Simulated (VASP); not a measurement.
# K in VASP: a series of runs

The runs below take K through single point, with r2SCAN.

All numbers are computed with VASP 6.6.1; they aren't measurements. Logs are shortened: lines on timing, memory, paths and dates and some standing lists are left out, and cuts for length are marked.

### Step 1. The cell of the first run

The structure is cubic, space group Pm-3m (No. 221). The conventional cell has a = 4.095 Å, b = 4.095 Å, c = 4.095 Å, α = 90.00°, β = 90.00°, γ = 90.00°. K (site symmetry m-3m) has 6 K at 4.09 Å within 5.4 Å.

This isn't the form of K at room conditions, which is bcc.

### Step 2. Single point, r2SCAN (strain -0.050 along x and y, -0.050 along z)

Input file POSCAR:

```
K
1.0
    4.0949175155      0.0000000000      0.0000000000
    0.0000000000      4.0949175155      0.0000000000
    0.0000000000      0.0000000000      4.0949175155
K
1
Direct
    0.0000000000      0.0000000000      0.0000000000
```

Input file INCAR.step1:

```
  PREC = Accurate
  ENCUT = 520
  ISMEAR = 0
  SIGMA = 0.15
  LREAL = F
  LASPH = T
  NELM = 80
  NBANDS = 10
  GGA = PE
  ALGO = Normal
  EDIFF = 1E-4
  LWAVE = T
  LCHARG = F
```

Input file INCAR.step2:

```
  PREC = Accurate
  ENCUT = 520
  EDIFF = 1E-6
  ISMEAR = 0
  SIGMA = 0.15
  LREAL = F
  LASPH = T
  NELM = 80
  ALGO = Normal
  ISIF = 2
  LWAVE = F
  LCHARG = F
  METAGGA = R2SCAN
  LMIXTAU = T
  NBANDS = 10
  ISTART = 1
```

Input file KPOINTS:

```
Automatic mesh
0
Gamma
  12 12 12
```

Potentials or basis: VASP PAW PBE potentials, release 64 (K_sv).

The run is started by

```console
$ cat potpaw_PBE.64/K_sv/POTCAR > POTCAR
$ cp INCAR.step1 INCAR
$ mpirun -np 1 vasp_std > vasp.out
$ cp INCAR.step2 INCAR
$ mpirun -np 1 vasp_std > vasp.out
```

OUTCAR:

```text
PREC = Accurate
   ENCUT = 520
   EDIFF = 1E-6
   ISMEAR = 0
   LREAL = F
   LASPH = T
   NELM = 80
   ISIF = 2
   METAGGA = R2SCAN
   ISTART = 1

 ion  position               nearest neighbor table
   1  0.000  0.000  0.000-

  LATTYP: Found a simple cubic cell.
 ALAT       =     4.0949175155

  Lattice vectors:

 A1 = (   4.0949175155,   0.0000000000,   0.0000000000)
 A2 = (   0.0000000000,   4.0949175155,   0.0000000000)
 A3 = (   0.0000000000,   0.0000000000,   4.0949175155)

Analysis of symmetry for initial positions (statically):
=====================================================================
 Subroutine PRICEL returns:
 Original cell was already a primitive cell.

 Routine SETGRP: Setting up the symmetry group for a
 simple cubic supercell.

 Subroutine GETGRP returns: Found 48 space group operations
 (whereof 48 operations were pure point group operations)
 out of a pool of 48 trial point group operations.

The static configuration has the point symmetry O_h .

Analysis of symmetry for dynamics (positions and initial velocities):
=====================================================================
 Subroutine PRICEL returns:
 Original cell was already a primitive cell.

 Routine SETGRP: Setting up the symmetry group for a
 simple cubic supercell.

 Subroutine GETGRP returns: Found 48 space group operations
 (whereof 48 operations were pure point group operations)
 out of a pool of 48 trial point group operations.

The dynamic configuration has the point symmetry O_h .

 Subroutine INISYM returns: Found 48 space group operations
 (whereof 48 operations are pure point group operations),
 and found     1 'primitive' translations

----------------------------------------------------------------------------------------

                                     Primitive cell

  volume of cell :      68.6650

  direct lattice vectors                    reciprocal lattice vectors
     4.094917515  0.000000000  0.000000000     0.244205163  0.000000000  0.000000000
     0.000000000  4.094917515  0.000000000     0.000000000  0.244205163  0.000000000
     0.000000000  0.000000000  4.094917515     0.000000000  0.000000000  0.244205163

  length of vectors
     4.094917515  4.094917515  4.094917515     0.244205163  0.244205163  0.244205163

  position of ions in fractional coordinates (direct lattice)
     0.000000000  0.000000000  0.000000000

  ion indices of the primitive-cell ions
   primitive index   ion index
                 1           1

----------------------------------------------------------------------------------------

 KPOINTS: Automatic mesh

Automatic generation of k-mesh.
 Grid dimensions read from file:
 generate k-points for:   12   12   12

 Generating k-lattice:

  Cartesian coordinates                     Fractional coordinates (reciprocal lattice)
     0.020350430  0.000000000  0.000000000     0.083333333  0.000000000  0.000000000
     0.000000000  0.020350430  0.000000000     0.000000000  0.083333333  0.000000000
     0.000000000  0.000000000  0.020350430     0.000000000  0.000000000  0.083333333

  Length of vectors
     0.020350430  0.020350430  0.020350430

  Shift w.r.t. Gamma in fractional coordinates (k-lattice)
     0.000000000  0.000000000  0.000000000

 Subroutine IBZKPT returns following result:
 ===========================================

 Found     84 irreducible k-points:

 Following reciprocal coordinates:
            Coordinates               Weight
  0.000000  0.000000  0.000000      1.000000
  0.083333  0.000000  0.000000      6.000000
  0.166667  0.000000  0.000000      6.000000
  0.250000  0.000000  0.000000      6.000000
  0.333333  0.000000  0.000000      6.000000
  0.416667  0.000000  0.000000      6.000000
[... 16 lines left out ...]
  0.333333  0.333333  0.000000     12.000000
  0.416667  0.333333  0.000000     24.000000
 [... further k-points ...]
   k-points           NKPTS =     84   k-points in BZ     NKDIM =     84   number of bands    NBANDS=     10
   number of dos      NEDOS =    301   number of ions     NIONS =      1
   total plane-waves  NPLWV =  27000
   dimension x,y,z NGX =    30 NGY =   30 NGZ =   30
   dimension x,y,z NGXF=    60 NGYF=   60 NGZF=   60
   ions per type =               1
   NGX,Y,Z   is equivalent  to a cutoff of  12.18, 12.18, 12.18 a.u.
   NGXF,Y,Z  is equivalent  to a cutoff of  24.36, 24.36, 24.36 a.u.
 SYSTEM =  unknown system
   PREC   = accura    normal or accurate (medium, high low for compatibility)
   ISTART =      1    job   : 0-new  1-cont  2-samecut
   ICHARG =      0    charge: 1-file 2-atom 10-const
   ISPIN  =      1    spin polarized calculation?
   LNONCOLLINEAR =      F non collinear calculations
   LSORBIT =      F    spin-orbit coupling
   LASPH  =      T    aspherical Exc in radial PAW
   ENCUT  =  520.0 eV  38.22 Ry    6.18 a.u.   7.61  7.61  7.61*2*pi/ulx,y,z
   NELM   =     80;   NELMIN=  2; NELMDL=  0     # of ELM steps
   EDIFF  = 0.1E-05   stopping-criterion for ELM
   LREAL  =      F    real-space projection
   EDIFFG = 0.1E-04   stopping-criterion for IOM
   NSW    =      0    number of steps for IOM
   IBRION =     -1    ionic relax: 0-MD 1-quasi-New 2-CG
   NFREE  =      0    steps in history (QN), initial steepest desc. (CG)
   ISIF   =      2    stress and relaxation
   ISYM   =      2    0-nonsym 1-usesym 2-fastsym
   POTIM  = 0.5000    time-step for ionic-motion
   TEBEG  =    0.0;   TEEND  =   0.0 temperature during run
   PSTRESS=    0.0 pullay stress
   NELECT =       9.0000    total number of electrons
   NUPDOWN=      -1.0000    fix difference up-down
   EMIN   =  10.00;   EMAX   =-10.00  energy-range for DOS
   EFERMI =   0.00;   METHOD = LEGACY
   ISMEAR =     0;   SIGMA  =   0.15  broadening in eV -4-tet -1-fermi 0-gaus
   EFERMI_NEDOS =   21; number of points for ismear=-14 and -15
   IALGO  =     38    algorithm
   IMIX   =      4    mixing-type and parameters
     AMIX     =   0.40;   BMIX     =  1.00
     AMIX_MAG =   1.60;   BMIX_MAG =  1.00
  volume/ion in A,a.u.               =      68.67       463.37
  Fermi-wavevector in a.u.,A,eV,Ry     =   0.831592  1.571482  9.409053  0.691546
  Thomas-Fermi vector in A             =   1.944505
   LORBIT       =      0    0 simple, 1 ext, 2 COOP (PROOUT), +10 PAW based schemes
   METAGGA = R2SCAN    functional components
   LHFCALC =     F    Hartree Fock is set to
   AEXX    =    0.0000 exact exchange contribution
   IVDW    =     0    specifies the selected vdW correction
   LEPSILON=     F    determine dielectric tensor
   LRPA    =     F    only Hartree local field effects (RPA)
 non-spin polarized calculation
 Gauss-broadening in eV      SIGMA  =   0.15
  energy-cutoff  :      520.00
  volume of cell :       68.67
 maximum number of plane-waves:      1868
   NGX = 15   NGY = 15   NGZ = 15

 number of electron       9.0000002 magnetization

 Free energy of the ion-electron system (eV)
  ---------------------------------------------------
  ext. energy  EPLUGINS =         0.00000000
  ---------------------------------------------------
  free energy    TOTEN  =        -5.89062497 eV

  energy without entropy =       -5.88213325  energy(sigma->0) =       -5.88637911

 E-fermi :   0.1338     XC(G=0):  -6.0652

 val. band max:        0.0779249852   @ k =   0.4167   0.2500   0.0000
 cond. band min:       0.1358896303   @ k =   0.4167   0.2500   0.0833
 fundamental gap:      0.0579646451
 Fermi energy:         0.1337897346

 k-point     1 :       0.0000    0.0000    0.0000
  band No.  band energies     occupation
      1     -33.7348      2.00000
      2     -16.3816      2.00000
      3     -16.3816      2.00000
      4     -16.3816      2.00000
      5      -2.2516      2.00000
      6       3.3507      0.00000
      7       3.3507      0.00000
      8       7.1027      0.00000
      9       7.1027      0.00000
     10       7.1027      0.00000

 k-point     2 :       0.0833    0.0000    0.0000
  band No.  band energies     occupation
      1     -33.7342      2.00000
      2     -16.3908      2.00000
      3     -16.3809      2.00000
      4     -16.3809      2.00000
      5      -2.1747      2.00000
      6       3.2929      0.00000
      7       3.3896      0.00000
      8       6.7741      0.00000
      9       6.7741      0.00000
     10       7.1143      0.00000

 k-point     3 :       0.1667    0.0000    0.0000
  band No.  band energies     occupation
      1     -33.7328      2.00000
      2     -16.4155      2.00000
      3     -16.3787      2.00000
      4     -16.3787      2.00000
      5      -1.9470      2.00000
      6       3.0554      0.00000
      7       3.5014      0.00000
      8       6.3187      0.00000
      9       6.3187      0.00000
     10       6.8795      0.00000

 k-point     4 :       0.2500    0.0000    0.0000
  band No.  band energies     occupation
      1     -33.7308      2.00000
      2     -16.4491      2.00000
      3     -16.3757      2.00000
      4     -16.3757      2.00000
      5      -1.5770      2.00000
      6       2.5474      0.00000
      7       3.6691      0.00000
      8       5.9262      0.00000
      9       5.9262      0.00000
     10       6.7814      0.00000

 k-point     5 :       0.3333    0.0000    0.0000
  band No.  band energies     occupation
      1     -33.7289      2.00000
      2     -16.4823      2.00000
      3     -16.3728      2.00000
      4     -16.3728      2.00000
      5      -1.0768      2.00000
      6       1.8272      0.00000
      7       3.8595      0.00000
      8       5.6301      0.00000
      9       5.6301      0.00000
     10       7.0766      0.00000

 k-point     6 :       0.4167    0.0000    0.0000
  band No.  band energies     occupation
      1     -33.7274      2.00000
      2     -16.5065      2.00000
      3     -16.3706      2.00000
      4     -16.3706      2.00000
      5      -0.4622      2.00000
      6       1.0313      0.00000
      7       4.0184      0.00000
      8       5.4465      0.00000
      9       5.4465      0.00000
     10       7.2536      0.00000
[... 183 lines left out ...]
 k-point    21 :       0.4167    0.2500    0.0000
  band No.  band energies     occupation
      1     -33.7236      2.00000
      2     -16.4972      2.00000
      3     -16.4346      2.00000
      4     -16.3650      2.00000
      5       0.0779      1.40160
      6       1.5554      0.00000
      7       3.6577      0.00000
      8       4.4094      0.00000
      9       5.6722      0.00000
     10       6.4165      0.00000

 k-point    22 :       0.5000    0.2500    0.0000
  band No.  band energies     occupation
      1     -33.7231      2.00000
      2     -16.5057      2.00000
      3     -16.4335      2.00000
      4     -16.3642      2.00000
      5       0.5431      0.00011
      6       1.0244      0.00000
      7       3.9786      0.00000
      8       4.1107      0.00000
      9       5.6182      0.00000
     10       6.4355      0.00000

 k-point    23 :       0.3333    0.3333    0.0000
  band No.  band energies     occupation
      1     -33.7231      2.00000
      2     -16.4710      2.00000
      3     -16.4677      2.00000
      4     -16.3643      2.00000
      5      -0.0515      1.91937
      6       2.4549      0.00000
      7       2.8504      0.00000
      8       4.4591      0.00000
      9       5.8667      0.00000
     10       6.1540      0.00000

 k-point    24 :       0.4167    0.3333    0.0000
  band No.  band energies     occupation
      1     -33.7217      2.00000
      2     -16.4925      2.00000
      3     -16.4661      2.00000
      4     -16.3622      2.00000
      5       0.4408      0.00380
      6       1.9297      0.00000
      7       3.1161      0.00000
      8       4.1369      0.00000
      9       5.7965      0.00000
     10       6.1274      0.00000

 [... further k-points ...]

------------------------ aborting loop because EDIFF is reached ----------------------------------------

  FORCE on cell =-STRESS in cart. coord.  units (eV):
  Direction    XX          YY          ZZ          XY          YZ          ZX
  --------------------------------------------------------------------------------------
  -------------------------------------------------------------------------------------
  Total        0.2194537      0.2194537      0.2194537      0.0000000      0.0000000      0.0000000
  in kB        5.1205662      5.1205662      5.1205662      0.0000000      0.0000000      0.0000000
  external PRESSURE =       5.1205662 kB  Pullay stress =       0.0000000 kB

 VOLUME and BASIS-vectors are now :
 -----------------------------------------------------------------------------
  energy-cutoff  :      520.00
  volume of cell :       68.67
      direct lattice vectors                 reciprocal lattice vectors
     4.094917515  0.000000000  0.000000000     0.244205163  0.000000000  0.000000000
     0.000000000  4.094917515  0.000000000     0.000000000  0.244205163  0.000000000
     0.000000000  0.000000000  4.094917515     0.000000000  0.000000000  0.244205163

 POSITION                                       TOTAL-FORCE (eV/Angst)
 -----------------------------------------------------------------------------------
      0.00000      0.00000      0.00000         0.000000      0.000000      0.000000
 -----------------------------------------------------------------------------------
    total drift:                                0.000000      0.000000     -0.000000

  FREE ENERGIE OF THE ION-ELECTRON SYSTEM (eV)
  ---------------------------------------------------
  free  energy   TOTEN  =        -5.8906249672 eV

  energy  without entropy=       -5.8821332481  energy(sigma->0) =       -5.88637911
```

It took 71 s on 1 thread of Intel Xeon 6975P-C (Granite Rapids), shared host; peak memory 0.2 GiB.

What came out:

```
Free energy            : -5.8906 eV
Pressure               : 0.5 GPa
Band gap on the k mesh : zero (an odd number of electrons rules out a gap without spin polarisation)
```

Caveat: the cell differs from its parent crystal (strain -0.050 along x and y, -0.050 along z); the PAW data sets were made with another functional, which shifts forces and pressure a little.

### Step 3. Single point, r2SCAN (strain -0.050 along x and y, +0.000 along z)

Edit POSCAR of step 2 so:

```diff
@@ -4,3 +4,3 @@
     0.0000000000      4.0949175155      0.0000000000
-    0.0000000000      0.0000000000      4.0949175155
+    0.0000000000      0.0000000000      4.3104394900
 K
```

Input file INCAR.step1:

```
PREC = Accurate
ENCUT = 520
ISMEAR = 0
SIGMA = 0.15
LREAL = F
LASPH = T
NELM = 80
NBANDS = 10
GGA = PE
ALGO = Normal
EDIFF = 1E-4
LWAVE = T
LCHARG = F
```

Input file INCAR.step2:

```
PREC = Accurate
ENCUT = 520
EDIFF = 1E-6
ISMEAR = 0
SIGMA = 0.15
LREAL = F
LASPH = T
NELM = 80
ALGO = Normal
ISIF = 2
LWAVE = F
LCHARG = F
METAGGA = R2SCAN
LMIXTAU = T
NBANDS = 10
ISTART = 1
```

KPOINTS is that of step 2.

Potentials or basis: VASP PAW PBE potentials, release 64 (K_sv).

The run is started by

```console
$ cat potpaw_PBE.64/K_sv/POTCAR > POTCAR
$ cp INCAR.step1 INCAR
$ mpirun -np 1 vasp_std > vasp.out
$ cp INCAR.step2 INCAR
$ mpirun -np 1 vasp_std > vasp.out
```

Run time: 3.4 min. Hardware: 1 thread of Intel Xeon 6975P-C (Granite Rapids), shared host; peak memory 0.27 GiB.

It converged, with:

```yaml
Free_energy: -5.8954 eV
Pressure: 0.3 GPa
Band_gap_on_the_k_mesh: zero (an odd number of electrons rules out a gap without spin polarisation)
```

Stress tensor (GPa, compression positive):
```
 0.52  0.00  0.00
 0.00  0.52  0.00
 0.00  0.00 -0.11
```

Levels at points of the mesh, in eV from the Fermi level:
| k point | band 1 | band 2 | band 3 | band 4 | band 5 | band 6 | band 7 | band 8 | band 9 |
| --- | --- | --- | --- | --- | --- | --- | --- | --- | --- |
| (0.00, 0.00, 0.00) | -33.89 | -16.54 | -16.54 | -16.54 | -2.32 | 3.12 | 3.29 | 6.71 | 6.81 |
| (0.50, 0.00, 0.00) | -33.88 | -16.67 | -16.53 | -16.53 | 0.14 | 0.24 | 3.96 | 4.88 | 5.30 |
| (0.50, 0.50, 0.00) | -33.87 | -16.65 | -16.65 | -16.52 | 1.09 | 2.67 | 2.67 | 2.83 | 5.47 |
| (0.00, 0.00, 0.50) | -33.89 | -16.63 | -16.53 | -16.53 | -0.07 | -0.03 | 3.86 | 5.39 | 5.39 |
| (0.50, 0.00, 0.50) | -33.88 | -16.66 | -16.61 | -16.52 | 1.05 | 2.36 | 2.44 | 2.58 | 5.69 |
| (0.50, 0.50, 0.50) | -33.87 | -16.64 | -16.64 | -16.59 | 2.27 | 2.52 | 2.52 | 4.63 | 5.19 |

Caveat: the cell differs from its parent crystal (strain -0.050 along x and y, +0.000 along z); the PAW data sets were made with another functional, which shifts forces and pressure a little.

### Step 4. Single point, r2SCAN (strain +0.000 along x and y, -0.050 along z)

Input file POSCAR:

```
K
1.0
    4.3104394900      0.0000000000      0.0000000000
    0.0000000000      4.3104394900      0.0000000000
    0.0000000000      0.0000000000      4.0949175155
K
1
Direct
    0.0000000000      0.0000000000      0.0000000000
```

Input file INCAR.step1:

```
  PREC = Accurate
  ENCUT = 520
  ISMEAR = 0
  SIGMA = 0.15
  LREAL = False
  LASPH = True
  NELM = 100
  NBANDS = 10
  GGA = PE
  ALGO = Normal
  EDIFF = 1E-4
  LWAVE = True
  LCHARG = False
```

Input file INCAR.step2:

```
  PREC = Accurate
  ENCUT = 520
  EDIFF = 1E-7
  ISMEAR = 0
  SIGMA = 0.15
  LREAL = False
  LASPH = True
  NELM = 100
  ALGO = Normal
  ISIF = 2
  LWAVE = False
  LCHARG = False
  METAGGA = R2SCAN
  LMIXTAU = True
  NBANDS = 10
  ISTART = 1
```

Input file KPOINTS:

```
regular mesh
0
Gamma
  12 12 12
```

The run is started by

```console
$ cat potpaw_PBE.64/K_sv/POTCAR > POTCAR
$ cp INCAR.step1 INCAR
$ mpirun -np 1 vasp_std > vasp.out
$ cp INCAR.step2 INCAR
$ mpirun -np 1 vasp_std > vasp.out
```

Wall time 3.4 min (1 thread of Intel Xeon 6975P-C (Granite Rapids), shared host); peak memory 0.28 GiB.

The run converged. Its results:

| Quantity | Value |
| --- | --- |
| Free energy | -5.9008 eV |
| Pressure | 0.1 GPa |
| Band gap on the k mesh | zero (an odd number of electrons rules out a gap without spin polarisation) |

Stress tensor (GPa, compression positive):
```
-0.07  0.00  0.00
 0.00 -0.07  0.00
 0.00  0.00  0.53
```

Levels at points of the mesh, in eV from the Fermi level:
```
           k point  band 1  band 2  band 3  band 4  band 5  band 6  band 7  band 8  band 9
(0.00, 0.00, 0.00)  -33.91  -16.57  -16.57  -16.57   -2.25    3.12    3.27    6.63    6.78
(0.50, 0.00, 0.00)  -33.91  -16.65  -16.56  -16.56   -0.01    0.04    3.86    5.02    5.44
(0.50, 0.50, 0.00)  -33.90  -16.64  -16.64  -16.55    1.07    2.21    2.21    2.41    5.83
(0.00, 0.00, 0.50)  -33.90  -16.70  -16.56  -16.56    0.20    0.31    3.98    4.93    4.93
(0.50, 0.00, 0.50)  -33.90  -16.69  -16.64  -16.55    1.13    2.44    2.51    2.66    5.39
(0.50, 0.50, 0.50)  -33.89  -16.67  -16.63  -16.63    2.37    2.37    2.61    4.56    4.95
```

Caveat: the cell differs from its parent crystal (strain +0.000 along x and y, -0.050 along z); the PAW data sets were made with another functional, which shifts forces and pressure a little.

### Step 5. Overview

| cell | gap on the mesh (eV) | pressure (GPa) |
| --- | --- | --- |
| a = 4.095 Å, 1 atom | none | 0.5 |
| a = 4.095, b = 4.095, c = 4.310 Å, 1 atom | none | 0.3 |
| a = 4.310, b = 4.310, c = 4.095 Å, 1 atom | none | 0.1 |

Alike in all rows: task single point; level r2SCAN; potentials or basis VASP PAW PBE potentials, release 64 (K_sv); no spin polarisation; k mesh 12 × 12 × 12; cutoff (eV) 520; smearing gaussian 0.15 eV.

Caveats: the PAW data sets were made with another functional, which shifts forces and pressure a little.

Total energies depend on the potentials used, so only differences within one code and one set of settings carry meaning.

The gap in the log of VASP goes by the Fermi energy; the results here count the filled bands.